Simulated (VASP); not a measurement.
A run of VASP 6.6.1 is set up as follows.

File INCAR:

```
SYSTEM = TiCl4
PREC = Accurate
ENCUT = 520
EDIFF = 1E-6
ISMEAR = 0
SIGMA = 0.03
LREAL = .FALSE.
LASPH = .TRUE.
NELM = 60
ALGO = Normal
ISIF = 2
LWAVE = .FALSE.
LCHARG = .FALSE.
GGA = PE
IVDW = 12
NBANDS = 28
```

File KPOINTS:

```
regular mesh
0
G
  1 1 1
  0 0 0
```

The input POSCAR:

```
TiCl4
1.0
   13.0000000000      0.0000000000      0.0000000000
    0.0000000000     13.0000000000      0.0000000000
    0.0000000000      0.0000000000     13.0000000000
Ti Cl
1 4
Direct
    0.5000000000      0.5000000000      0.5000000000
    0.5968699948      0.5968699948      0.5968699948
    0.5968699948      0.4031300052      0.4031300052
    0.4031300052      0.5968699948      0.4031300052
    0.4031300052      0.4031300052      0.5968699948
```

Potentials or basis: VASP PAW PBE potentials, release 64 (Ti_sv, Cl).

Command:

```bash
$ cat potpaw_PBE.64/Ti_sv/POTCAR potpaw_PBE.64/Cl/POTCAR > POTCAR
$ mpirun -np 1 vasp_gam > vasp.out
```

Q: Estimate the gap between the frontier levels.

A: 3.66 eV.

Q: Predict the dispersion energy per atom.

A: -0.046 eV.

Forces on the atoms (eV/Å):
```
Ti   0.000  0.000  0.000
Cl  -0.002 -0.002 -0.002
Cl  -0.002  0.002  0.002
Cl   0.002 -0.002  0.002
Cl   0.002  0.002 -0.002
```

Run time: the PBE+D3(BJ) single point behind this (5 atoms in its input) took 2.7 min (wall time) on one MPI rank of Intel Xeon Platinum 8375C (Ice Lake). The host was shared, so the time is rough.
